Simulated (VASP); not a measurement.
# SnO3 in VASP: further runs

Runs on SnO3. Level: PBE. Tasks: single point.

All numbers are computed with VASP 6.6.1; they aren't measurements. Logs are shortened: lines on timing, memory, paths and dates and some standing lists are left out, and cuts for length are marked.

### 1 The cell of the first run

The typed cell holds 8 atoms: a = 3.426 Å, b = 4.103 Å, c = 8.071 Å, α = 98.64°, β = 91.03°, γ = 87.30°.

### 2 Single point, PBE

The input, INCAR:

```
SYSTEM = SnO3
ALGO = Normal ; EDIFF = 1E-6
ENCUT = 520 ; GGA = PE
ISIF = 2 ; ISMEAR = 0
LASPH = .TRUE. ; LCHARG = .FALSE.
LREAL = .FALSE. ; LWAVE = .FALSE.
NBANDS = 42 ; NELM = 80
PREC = Accurate ; SIGMA = 0.1
```

The input, KPOINTS:

```
k-points
0
G
  4 4 2
  0 0 0
```

The input, POSCAR:

```
SnO3
1.0
   -0.0725734179     -3.4246913621      0.0205271590
   -4.1007993744     -0.1057153082      0.0720734627
    1.0707374938      0.0743718384     -7.9991719897
Sn O
2 6
Direct
    0.7455318799      0.7077579120      0.3578237888
    0.2544440470      0.2922113200      0.6421747157
    0.1590461507      0.4886674152      0.1962078195
    0.3273589664      0.8276094988      0.1937319686
    0.2510611110      0.7612073964      0.5364519724
    0.8409665220      0.5113568546      0.8037922560
    0.6726642262      0.1724165661      0.8062664916
    0.7489270967      0.2387730368      0.4635509874
```

Potentials or basis: VASP PAW PBE potentials, release 64 (Sn_d, O).

Run with:

```sh
$ cat potpaw_PBE.64/Sn_d/POTCAR potpaw_PBE.64/O/POTCAR > POTCAR
$ mpirun -np 1 vasp_std > vasp.out
```

OUTCAR:

```text
SYSTEM = SnO3
   EDIFF = 1E-6
   ENCUT = 520
   GGA = PE
   ISIF = 2
   ISMEAR = 0
   LASPH = .TRUE.
   LREAL = .FALSE.
   NELM = 80
   PREC = Accurate

 ion  position               nearest neighbor table
   1  0.746  0.708  0.358-   4 2.03   3 2.03   8 2.22   8 2.22   5 2.23   5 2.23   3 2.50   4 2.52
                             2 3.46   2 3.46   2 3.55   2 3.56
   2  0.254  0.292  0.642-   7 2.03   6 2.03   5 2.22   5 2.22   8 2.23   8 2.23   6 2.50   7 2.52
                             1 3.46   1 3.46   1 3.55   1 3.56
   3  0.159  0.489  0.196-   4 1.53   1 2.03   1 2.50
   4  0.327  0.828  0.194-   3 1.53   1 2.03   1 2.52
   5  0.251  0.761  0.536-   2 2.22   2 2.22   1 2.23   1 2.23
   6  0.841  0.511  0.804-   7 1.53   2 2.03   2 2.50
   7  0.673  0.172  0.806-   6 1.53   2 2.03   2 2.52
   8  0.749  0.239  0.464-   1 2.22   1 2.22   2 2.23   2 2.23

  LATTYP: Found a triclinic cell.
 ALAT       =    12.4981425947
 B/A-ratio  =     0.6255538036
 C/A-ratio  =     1.3869476161
 COS(alpha) =     0.0018443460
 COS(beta)  =     0.6667866542
 COS(gamma) =     0.7435373201

  Lattice vectors:

 A1 = (   6.9857144192,  -6.7123239462,   7.8960793823)
 A2 = (   3.9556525386,  -6.7436674160,  -0.0310191447)
 A3 = (   6.1326971791,   3.4873783017,  15.8336698950)

Analysis of symmetry for initial positions (statically):
=====================================================================
 Subroutine PRICEL returns:
 Original cell was already a primitive cell.

 Routine SETGRP: Setting up the symmetry group for a
 triclinic supercell.

 Subroutine GETGRP returns: Found  1 space group operations
 (whereof  1 operations were pure point group operations)
 out of a pool of  2 trial point group operations.

The static configuration has the point symmetry C_1 .

Analysis of symmetry for dynamics (positions and initial velocities):
=====================================================================
 Subroutine PRICEL returns:
 Original cell was already a primitive cell.

 Routine SETGRP: Setting up the symmetry group for a
 triclinic supercell.

 Subroutine GETGRP returns: Found  1 space group operations
 (whereof  1 operations were pure point group operations)
 out of a pool of  2 trial point group operations.

The dynamic configuration has the point symmetry C_1 .

 Subroutine INISYM returns: Found  1 space group operations
 (whereof  1 operations are pure point group operations),
 and found     1 'primitive' translations

----------------------------------------------------------------------------------------

                                     Primitive cell

  volume of cell :     112.0109

  direct lattice vectors                    reciprocal lattice vectors
    -0.072573418 -3.424691362  0.020527159     0.007501720 -0.292166349 -0.001712249
    -4.100799374 -0.105715308  0.072073463    -0.244557972  0.004986549 -0.032689200
     1.070737494  0.074371838 -7.999171990    -0.002184245 -0.000704816 -0.125311866

  length of vectors
     3.425521740  4.102794879  8.070858844     0.292267657  0.246783409  0.125332883

  position of ions in fractional coordinates (direct lattice)
     0.745531880  0.707757912  0.357823789
     0.254444047  0.292211320  0.642174716
     0.159046151  0.488667415  0.196207820
     0.327358966  0.827609499  0.193731969
     0.251061111  0.761207396  0.536451972
     0.840966522  0.511356855  0.803792256
     0.672664226  0.172416566  0.806266492
     0.748927097  0.238773037  0.463550987

  ion indices of the primitive-cell ions
   primitive index   ion index
                 1           1
                 2           2
                 3           3
                 4           4
                 5           5
                 6           6
                 7           7
                 8           8

----------------------------------------------------------------------------------------

 KPOINTS: k-points

Automatic generation of k-mesh.
 Grid dimensions read from file:
 generate k-points for:    4    4    2

 Generating k-lattice:

  Cartesian coordinates                     Fractional coordinates (reciprocal lattice)
     0.001875430 -0.073041587 -0.000428062     0.250000000 -0.000000000  0.000000000
    -0.061139493  0.001246637 -0.008172300    -0.000000000  0.250000000 -0.000000000
    -0.001092122 -0.000352408 -0.062655933     0.000000000 -0.000000000  0.500000000

  Length of vectors
     0.073066914  0.061695852  0.062666441

  Shift w.r.t. Gamma in fractional coordinates (k-lattice)
     0.000000000  0.000000000  0.000000000

 Subroutine IBZKPT returns following result:
 ===========================================

 Found     20 irreducible k-points:

 Following reciprocal coordinates:
            Coordinates               Weight
  0.000000  0.000000  0.000000      1.000000
  0.250000  0.000000 -0.000000      2.000000
  0.500000  0.000000 -0.000000      1.000000
  0.000000  0.250000 -0.000000      2.000000
  0.250000  0.250000 -0.000000      2.000000
  0.500000  0.250000 -0.000000      2.000000
[... 12 lines left out ...]
  0.250000  0.500000  0.500000      2.000000
  0.500000  0.500000  0.500000      1.000000
   k-points           NKPTS =     20   k-points in BZ     NKDIM =     20   number of bands    NBANDS=     42
   number of dos      NEDOS =    301   number of ions     NIONS =      8
   total plane-waves  NPLWV =  53760
   dimension x,y,z NGX =    28 NGY =   32 NGZ =   60
   dimension x,y,z NGXF=    56 NGYF=   64 NGZF=  120
   ions per type =               2   6
   NGX,Y,Z   is equivalent  to a cutoff of  13.59, 12.97, 12.36 a.u.
   NGXF,Y,Z  is equivalent  to a cutoff of  27.18, 25.93, 24.72 a.u.
 SYSTEM =  SnO3
   PREC   = accura    normal or accurate (medium, high low for compatibility)
   ISTART =      0    job   : 0-new  1-cont  2-samecut
   ICHARG =      2    charge: 1-file 2-atom 10-const
   ISPIN  =      1    spin polarized calculation?
   LNONCOLLINEAR =      F non collinear calculations
   LSORBIT =      F    spin-orbit coupling
   LASPH  =      T    aspherical Exc in radial PAW
   ENCUT  =  520.0 eV  38.22 Ry    6.18 a.u.   6.37  7.63 15.01*2*pi/ulx,y,z
   NELM   =     80;   NELMIN=  2; NELMDL= -5     # of ELM steps
   EDIFF  = 0.1E-05   stopping-criterion for ELM
   LREAL  =      F    real-space projection
   EDIFFG = 0.1E-04   stopping-criterion for IOM
   NSW    =      0    number of steps for IOM
   IBRION =     -1    ionic relax: 0-MD 1-quasi-New 2-CG
   NFREE  =      0    steps in history (QN), initial steepest desc. (CG)
   ISIF   =      2    stress and relaxation
   ISYM   =      2    0-nonsym 1-usesym 2-fastsym
   POTIM  = 0.5000    time-step for ionic-motion
   TEBEG  =    0.0;   TEEND  =   0.0 temperature during run
   PSTRESS=    0.0 pullay stress
   NELECT =      64.0000    total number of electrons
   NUPDOWN=      -1.0000    fix difference up-down
   EMIN   =  10.00;   EMAX   =-10.00  energy-range for DOS
   EFERMI =   0.00;   METHOD = LEGACY
   ISMEAR =     0;   SIGMA  =   0.10  broadening in eV -4-tet -1-fermi 0-gaus
   EFERMI_NEDOS =   21; number of points for ismear=-14 and -15
   IALGO  =     38    algorithm
   IMIX   =      4    mixing-type and parameters
     AMIX     =   0.40;   BMIX     =  1.00
     AMIX_MAG =   1.60;   BMIX_MAG =  1.00
  volume/ion in A,a.u.               =      14.00        94.49
  Fermi-wavevector in a.u.,A,eV,Ry     =   1.358464  2.567124 25.108509  1.845423
  Thomas-Fermi vector in A             =   2.485295
   LORBIT       =      0    0 simple, 1 ext, 2 COOP (PROOUT), +10 PAW based schemes
   GGA     = PE    functional components
   LHFCALC =     F    Hartree Fock is set to
   AEXX    =    0.0000 exact exchange contribution
   IVDW    =     0    specifies the selected vdW correction
   LEPSILON=     F    determine dielectric tensor
   LRPA    =     F    only Hartree local field effects (RPA)
 non-spin polarized calculation
 Gauss-broadening in eV      SIGMA  =   0.10
  energy-cutoff  :      520.00
  volume of cell :      112.01
 maximum number of plane-waves:      3036
 NGX is ok and might be reduce to    28

 number of electron      64.0000009 magnetization

 Free energy of the ion-electron system (eV)
  ---------------------------------------------------
  ext. energy  EPLUGINS =         0.00000000
  ---------------------------------------------------
  free energy    TOTEN  =       -43.24058310 eV

  energy without entropy =      -43.24058307  energy(sigma->0) =      -43.24058309

 E-fermi :   3.5484     XC(G=0):  -9.6801

 val. band max:        3.1997342014   @ k =   0.0000   0.0000   0.0000
 cond. band min:       3.8885542200   @ k =   0.0000   0.0000   0.0000
 fundamental gap:      0.6888200186
 Fermi energy:         3.5484193105

 k-point     1 :       0.0000    0.0000    0.0000
  band No.  band energies     occupation
      1     -18.8574      2.00000
      2     -18.6423      2.00000
      3     -18.2245      2.00000
      4     -18.1482      2.00000
      5     -18.1246      2.00000
      6     -18.0784      2.00000
[... 34 lines left out ...]
     41      13.0199      0.00000
     42      13.4191      0.00000

 k-point     2 :       0.2500    0.0000   -0.0000
  band No.  band energies     occupation
      1     -18.8522      2.00000
      2     -18.8296      2.00000
      3     -18.5481      2.00000
      4     -18.1731      2.00000
      5     -18.1116      2.00000
      6     -18.0703      2.00000
[... 34 lines left out ...]
     41      11.9845      0.00000
     42      13.2958      0.00000

 k-point     3 :       0.5000    0.0000   -0.0000
  band No.  band energies     occupation
      1     -19.0616      2.00000
      2     -19.0609      2.00000
      3     -18.2958      2.00000
      4     -18.2923      2.00000
      5     -18.0794      2.00000
      6     -18.0778      2.00000
[... 717 lines left out ...]
      4     -18.3373      2.00000
      5     -18.1368      2.00000
      6     -18.0878      2.00000
[... 34 lines left out ...]
     41      12.0588      0.00000
     42      13.0823      0.00000

 k-point    20 :       0.5000    0.5000    0.5000
  band No.  band energies     occupation
      1     -19.0557      2.00000
      2     -19.0193      2.00000
      3     -18.2696      2.00000
      4     -18.1912      2.00000
      5     -18.1710      2.00000
      6     -18.0853      2.00000
[... 34 lines left out ...]
     41      13.0226      0.00000
     42      13.2579      0.00000

------------------------ aborting loop because EDIFF is reached ----------------------------------------

  FORCE on cell =-STRESS in cart. coord.  units (eV):
  Direction    XX          YY          ZZ          XY          YZ          ZX
  --------------------------------------------------------------------------------------
  -------------------------------------------------------------------------------------
  Total        0.4790039      0.4896418      0.3373034      0.0357947      0.0119967     -0.0491132
  in kB        6.8515560      7.0037175      4.8247055      0.5119985      0.1715982     -0.7025035
  external PRESSURE =       6.2266597 kB  Pullay stress =       0.0000000 kB

 VOLUME and BASIS-vectors are now :
 -----------------------------------------------------------------------------
  energy-cutoff  :      520.00
  volume of cell :      112.01
      direct lattice vectors                 reciprocal lattice vectors
    -0.072573418 -3.424691362  0.020527159     0.007501720 -0.292166349 -0.001712249
    -4.100799374 -0.105715308  0.072073463    -0.244557972  0.004986549 -0.032689200
     1.070737494  0.074371838 -7.999171990    -0.002184245 -0.000704816 -0.125311866

 POSITION                                       TOTAL-FORCE (eV/Angst)
 -----------------------------------------------------------------------------------
     -2.57334     -2.60143     -2.79598         0.001047     -0.001164     -0.019280
     -0.52917     -0.85452     -5.11058        -0.001060      0.000958      0.018597
     -1.80538     -0.58175     -1.53102         0.170488      0.008178      0.043875
     -3.21018     -1.19419     -1.48333        -0.164807     -0.007286      0.052041
     -2.56538     -0.90038     -4.23116        -0.000275      0.000362     -0.010617
     -1.29735     -2.87433     -6.37555        -0.170700     -0.008428     -0.043794
      0.10744     -2.26193     -6.42323         0.165126      0.007864     -0.051907
     -0.53717     -2.55561     -3.67544         0.000182     -0.000485      0.011084
 -----------------------------------------------------------------------------------
    total drift:                               -0.000060     -0.000018     -0.000054

  FREE ENERGIE OF THE ION-ELECTRON SYSTEM (eV)
  ---------------------------------------------------
  free  energy   TOTEN  =       -43.2405831027 eV

  energy  without entropy=      -43.2405830688  energy(sigma->0) =      -43.24058309
```

Run time: 45 s. Hardware: 1 thread of Intel Xeon 6975P-C (Granite Rapids), shared host; peak memory 0.25 GiB.

What came out:

```yaml
Free_energy: -43.2406 eV
Pressure: 0.6 GPa
Largest_force: 0.176 eV/Å
Band_gap_on_the_k_mesh: 0.69 eV
```

Forces on the atoms (eV/Å):
```
Sn   0.001 -0.001 -0.019
Sn  -0.001  0.001  0.019
O    0.170  0.008  0.044
O   -0.165 -0.007  0.052
O    0.000  0.000 -0.011
O   -0.171 -0.008 -0.044
O    0.165  0.008 -0.052
O    0.000  0.000  0.011
```

Caveat: the k points lie up to 0.46 Å⁻¹ apart; spin-orbit coupling is left out, which moves the levels of the heavy elements. A k mesh can miss the band edges.

### 3 Single point, PBE

This run uses another cell than the first one, of 14.12 Å³/atom.

The input, INCAR:

```
SYSTEM = SnO3
PREC     = Accurate       ! precision mode
ENCUT    = 520            ! plane-wave cutoff, eV
EDIFF    = 1E-6           ! SCF threshold, eV
ISMEAR   = 0              ! smearing method
SIGMA    = 0.1            ! smearing width, eV
LREAL    = .FALSE.        ! projectors in reciprocal space
LASPH    = .TRUE.         ! aspherical terms in the spheres
NELM     = 100            ! most SCF steps
ALGO     = Normal         ! electronic algorithm
ISIF     = 2              ! what is computed and relaxed
LWAVE    = .FALSE.        ! write WAVECAR
LCHARG   = .FALSE.        ! write CHGCAR
GGA      = PE             ! functional
NBANDS   = 42             ! bands
```

The input, KPOINTS:

```
Automatic mesh
0
G
  4 4 2
  0 0 0
```

The input, POSCAR:

```
SnO3
1.0
    3.4401125161      0.0010705505     -0.0054596604
    0.1951043583      4.0879901670      0.1352264876
    0.1332510228      1.4680419225      8.0808917768
Sn O
2 6
Direct
    0.2517763036      0.3101930953      0.3586822134
    0.7482236964      0.6898069047      0.6413177866
    0.8386270990      0.5484067100      0.1969798568
    0.6672068037      0.2109926536      0.1960736572
    0.7495655306      0.2344434949      0.5362274007
    0.1613729010      0.4515932900      0.8030201432
    0.3327931963      0.7890073464      0.8039263428
    0.2504344694      0.7655565051      0.4637725993
```

Potentials or basis: VASP PAW PBE potentials, release 64 (Sn_d, O).

Run with:

```sh
$ cat potpaw_PBE.64/Sn_d/POTCAR potpaw_PBE.64/O/POTCAR > POTCAR
$ mpirun -np 1 vasp_std > vasp.out
```

OUTCAR:

```text
SYSTEM = SnO3
   PREC = Accurate
   ENCUT = 520
   EDIFF = 1E-6
   ISMEAR = 0
   LREAL = .FALSE.
   LASPH = .TRUE.
   NELM = 100
   ISIF = 2
   GGA = PE

 ion  position               nearest neighbor table
   1  0.252  0.310  0.359-   4 2.03   3 2.03   8 2.21   8 2.21   5 2.23   5 2.23   3 2.52   4 2.53
                             2 3.46   2 3.46   2 3.55   2 3.56
   2  0.748  0.690  0.641-   7 2.03   6 2.03   5 2.21   5 2.21   8 2.23   8 2.23   6 2.52   7 2.53
                             1 3.46   1 3.46   1 3.55   1 3.56
   3  0.839  0.548  0.197-   4 1.53   1 2.03   1 2.52
   4  0.667  0.211  0.196-   3 1.53   1 2.03   1 2.53
   5  0.750  0.234  0.536-   2 2.21   2 2.21   1 2.23   1 2.23
   6  0.161  0.452  0.803-   7 1.53   2 2.03   2 2.52
   7  0.333  0.789  0.804-   6 1.53   2 2.03   2 2.53
   8  0.250  0.766  0.464-   1 2.21   1 2.21   2 2.23   2 2.23

  LATTYP: Found a triclinic cell.
 ALAT       =     4.0948767404
 B/A-ratio  =     2.0432099711
 C/A-ratio  =     0.8401027023
 COS(alpha) =     0.0089974369
 COS(beta)  =     0.0479041665
 COS(gamma) =     0.2816043130
[... 193 lines left out ...]
 fundamental gap:      0.6022171130
 Fermi energy:         3.4821426472

 k-point     1 :       0.0000    0.0000    0.0000
  band No.  band energies     occupation
      1     -18.9422      2.00000
      2     -18.7256      2.00000
      3     -18.3128      2.00000
      4     -18.2367      2.00000
      5     -18.2132      2.00000
      6     -18.1662      2.00000
[... 889 lines left out ...]
     41      12.8857      0.00000
     42      13.1967      0.00000

------------------------ aborting loop because EDIFF is reached ----------------------------------------

  FORCE on cell =-STRESS in cart. coord.  units (eV):
  Direction    XX          YY          ZZ          XY          YZ          ZX
  --------------------------------------------------------------------------------------
  -------------------------------------------------------------------------------------
  Total        0.4237623      0.5227117      0.2264676      0.0528079      0.0418570     -0.0015986
  in kB        6.0104897      7.4139510      3.2121338      0.7490082      0.5936840     -0.0226742
  external PRESSURE =       5.5455248 kB  Pullay stress =       0.0000000 kB

 VOLUME and BASIS-vectors are now :
 -----------------------------------------------------------------------------
  energy-cutoff  :      520.00
  volume of cell :      112.96
      direct lattice vectors                 reciprocal lattice vectors
     3.440112516  0.001070550 -0.005459660     0.290688831 -0.013797839 -0.002286725
     0.195104358  4.087990167  0.135226488    -0.000147540  0.246104887 -0.044707025
     0.133251023  1.468041923  8.080891777     0.000198866 -0.004127667  0.124495305

 POSITION                                       TOTAL-FORCE (eV/Angst)
 -----------------------------------------------------------------------------------
      0.97445      1.79490      2.93904         0.000473     -0.002280      0.013285
      2.79401      3.76221      5.27161        -0.000473      0.002280     -0.013285
      3.01822      2.53195      1.66135         0.013676      0.181182     -0.037728
      2.36256      1.15109      1.60934        -0.013491     -0.177836     -0.051366
      2.69578      1.74641      4.36081        -0.000578     -0.001048      0.008966
      0.75025      3.02515      6.54931        -0.013676     -0.181182      0.037728
      1.40591      4.40601      6.60132         0.013491      0.177836      0.051366
      1.07268      3.81069      3.84985         0.000578      0.001048     -0.008966
 -----------------------------------------------------------------------------------
    total drift:                                0.000000      0.000000      0.000000

  FREE ENERGIE OF THE ION-ELECTRON SYSTEM (eV)
  ---------------------------------------------------
  free  energy   TOTEN  =       -43.2431775902 eV

  energy  without entropy=      -43.2431771824  energy(sigma->0) =      -43.24317739
```

Wall time 43 s (1 thread of Intel Xeon 6975P-C (Granite Rapids), shared host); peak memory 0.25 GiB.

Results:

```
Free energy            : -43.2432 eV
Pressure               : 0.6 GPa
Largest force          : 0.186 eV/Å
Band gap on the k mesh : 0.60 eV
```

Forces in eV/Å, atoms in the order of the input:
```
Sn   0.000 -0.002  0.013
Sn   0.000  0.002 -0.013
O    0.014  0.181 -0.038
O   -0.013 -0.178 -0.051
O   -0.001 -0.001  0.009
O   -0.014 -0.181  0.038
O    0.013  0.178  0.051
O    0.001  0.001 -0.009
```

Levels at points of the mesh, in eV from the valence-band top:
```csv
k point,band 29,band 30,band 31,band 32,band 33,band 34,band 35,band 36
"(0.00, 0.00, 0.00)",-1.52,-1.39,-0.39,0.00,0.60,2.30,4.45,4.48
"(0.50, 0.00, 0.00)",-0.70,-0.68,-0.29,-0.26,2.96,2.97,4.30,4.30
"(0.00, 0.50, 0.00)",-1.00,-0.92,-0.48,-0.30,2.81,2.86,3.48,3.55
"(0.50, 0.50, 0.00)",-0.62,-0.36,-0.34,-0.29,3.21,3.38,3.97,4.32
"(0.00, 0.00, 0.50)",-1.48,-1.36,-0.30,-0.10,0.73,2.25,4.45,4.48
"(0.50, 0.00, 0.50)",-0.70,-0.68,-0.29,-0.27,2.96,2.97,4.32,4.32
"(0.00, 0.50, 0.50)",-0.99,-0.91,-0.49,-0.31,2.83,2.89,3.45,3.52
"(0.50, 0.50, 0.50)",-0.67,-0.34,-0.33,-0.25,3.20,3.37,3.98,4.31
```

Caveat: the k points lie up to 0.46 Å⁻¹ apart; spin-orbit coupling is left out, which moves the levels of the heavy elements.
